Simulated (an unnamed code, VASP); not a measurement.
## One calculation of BN, two programs

```
CELL_PARAMETERS angstrom
2.55394 0.00000 0.00000
-1.27697 2.21178 0.00000
0.00000 0.00000 4.22685
ATOMIC_POSITIONS crystal
B 0.66667 0.33333 0.99972
B 0.33333 0.66667 0.49972
N 0.66667 0.33333 0.62528
N 0.33333 0.66667 0.12528
```

Alike in both runs: task single point; functional PBEsol; k mesh 9 × 9 × 4; occupations gaussian, width 0.1 eV; no spin polarisation.

|  | VASP | unnamed code |
| --- | --- | --- |
| version | VASP 6.6.1 | unnamed code |
| potentials or method | VASP PAW PBE potentials, release 64 (B, N) | scalar-relativistic, plane waves, PAW |
| plane-wave cutoff (eV) | 600 | 420 |
| valence electrons in the cell | 16 | 16 |

The unnamed code gave:

- gap on the k mesh at the Fermi level (eV): 4.98
- least direct gap on the mesh (eV): 8.13
- pressure (GPa): -6.1
- traceless stress, the component that is largest in VASP (GPa): -0.37
- rms of the force components (eV/Å): 0.009

Task: Estimate VASP's values.

Result: gap on the k mesh at the Fermi level (eV): 4.97; least direct gap on the mesh (eV): 8.13; pressure (GPa): -5.6; traceless stress, the component that is largest in VASP (GPa): -0.42; rms of the force components (eV/Å): 0.006.

VASP's potentials were made for PBE, not for PBEsol, and the unnamed code warns of the same on its side. Atom by atom the forces differ by 0.002 eV/Å (rms over components).

Run times:

|  | VASP | unnamed code |
| --- | --- | --- |
| wall time | not given | 0.42 s |
| run on | 1 core | 4 threads |
| processor | Intel Xeon 8259CL | Arm Neoverse V2 |
| launch command | `mpirun -np 1 vasp_std > vasp.out` | `dft run input.yaml --threads 4 --pin off --max-ram 10240MiB --backend cpu --events-out ev --progress --plain --runs-dir out` |

Each time is that of a single run on a host shared with other jobs, which can slow it. A run may also have computed things that aren't shown. The unnamed code was a development build. These times show the scale of the cost.
